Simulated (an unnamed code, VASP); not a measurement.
## GaFeC4N4: VASP beside the unnamed code

Contents of INCAR:

```
SYSTEM = GaFeC4N4
PREC     = Accurate       ! precision mode
ENCUT    = 700            ! plane-wave cutoff, eV
EDIFF    = 1E-6           ! SCF threshold, eV
ISMEAR   = 0              ! smearing method
SIGMA    = 0.1            ! smearing width, eV
LREAL    = .False.        ! projectors in reciprocal space
LASPH    = .True.         ! aspherical terms in the spheres
NELM     = 200            ! most SCF steps
ALGO     = Normal         ! electronic algorithm
ISIF     = 2              ! what is computed and relaxed
LWAVE    = .False.        ! write WAVECAR
LCHARG   = .False.        ! write CHGCAR
ISPIN    = 2              ! spin polarisation
MAGMOM   = 0 4 0 0 0 0 0 0 0 0 ! initial moments
LORBIT   = 11             ! projections on sites
LMAXMIX  = 4              ! l up to which the mixer works
GGA      = PE             ! functional
NBANDS   = 48             ! bands
GGA_COMPAT= .False.
```

File KPOINTS:

```
regular mesh
0
Gamma
  4 4 4
  0 0 0
```

File POSCAR:

```
GaFeC4N4
1.0
    5.8843539400      0.0000000000      0.0000000000
    0.0000000000      5.8843539400      0.0000000000
    0.0000000000      0.0000000000      5.8843539400
Ga Fe C N
1 1 4 4
Direct
    0.0000000000      0.0000000000      0.0000000000
    0.5000000000      0.5000000000      0.5000000000
    0.1860282600      0.1860282600      0.1860282600
    0.1860282600      0.8139717400      0.8139717400
    0.8139717400      0.1860282600      0.8139717400
    0.8139717400      0.8139717400      0.1860282600
    0.3008241800      0.3008241800      0.3008241800
    0.3008241800      0.6991758200      0.6991758200
    0.6991758200      0.3008241800      0.6991758200
    0.6991758200      0.6991758200      0.3008241800
```

Input for the unnamed code:

```yaml
crystal:
  lattice:
    - [5.88435394, 0.0, 0.0]
    - [0.0, 5.88435394, 0.0]
    - [0.0, 0.0, 5.88435394]
  atoms:
    - { symbol: Ga, position: [0.0, 0.0, 0.0] }
    - { symbol: Fe, position: [0.5, 0.5, 0.5], spin: 4.0 }
    - { symbol: C, position: [0.18602826, 0.18602826, 0.18602826] }
    - { symbol: C, position: [0.18602826, 0.81397174, 0.81397174] }
    - { symbol: C, position: [0.81397174, 0.18602826, 0.81397174] }
    - { symbol: C, position: [0.81397174, 0.81397174, 0.18602826] }
    - { symbol: "N", position: [0.30082418, 0.30082418, 0.30082418] }
    - { symbol: "N", position: [0.30082418, 0.69917582, 0.69917582] }
    - { symbol: "N", position: [0.69917582, 0.30082418, 0.69917582] }
    - { symbol: "N", position: [0.69917582, 0.69917582, 0.30082418] }
basis:
  ecutwfc: 420
kpoints:
  mp_grid: { grid: [4, 4, 4] }
hamiltonian:
  xc: pbe
scf:
  occupations: { method: gaussian, width: 0.1 }
  lower_state_search: "off"
output:
  forces: true
  stress: true
  eigenvalues: true
  populations: true
magnetization:
  spin_polarized: true
```

Alike in both runs: task single point; functional PBE; k mesh 4 × 4 × 4; occupations gaussian, width 0.1 eV; collinear spin.

|  | VASP | unnamed code |
| --- | --- | --- |
| version | VASP 6.6.1 | unnamed code |
| potentials or method | VASP PAW PBE potentials, release 64 (Ga_d, Fe_sv, C, N) | scalar-relativistic, plane waves, PAW |
| plane-wave cutoff (eV) | 700 | 420 |
| valence electrons in the cell | 65 | 65 |

VASP gave:

- gap on the k mesh at the Fermi level (eV): 0.52
- least direct gap on the mesh (eV): 0.72
- pressure (GPa): 0.3
- rms of the force components (eV/Å): 0.532
- net moment per atom (μB): 0.30
- size of the moment on the site where the two differ most (μB): 2.62

**Question.** Which values does the unnamed code return?

**Answer.** gap on the k mesh at the Fermi level (eV): 0.52; least direct gap on the mesh (eV): 0.72; pressure (GPa): 0.3; rms of the force components (eV/Å): 0.606; net moment per atom (μB): 0.30; size of the moment on the site where the two differ most (μB): 2.53.

Site moments also hang on the region over which each program counts them. Atom by atom the forces differ by 0.200 eV/Å (rms over components).

Noted on VASP's run: the standard files for N, O and F lose accuracy on very short bonds.

Run times:

|  | VASP | unnamed code |
| --- | --- | --- |
| wall time | not given | 7.5 s |
| run on | 1 core | 1 thread |
| processor | Intel Xeon Platinum 8375C (Ice Lake) | AMD EPYC 9R45 (Zen 5) |
| launch command | `mpirun -np 1 vasp_std > vasp.out` | `dft run input.yaml --threads 1 --pin off --max-ram 2560MiB --backend cpu --events-out ev --progress --plain --runs-dir out` |

Each run was timed once on a shared host, so it is rough. A run may also have computed things that aren't shown. The unnamed code was a development build. These times show the scale of the cost.
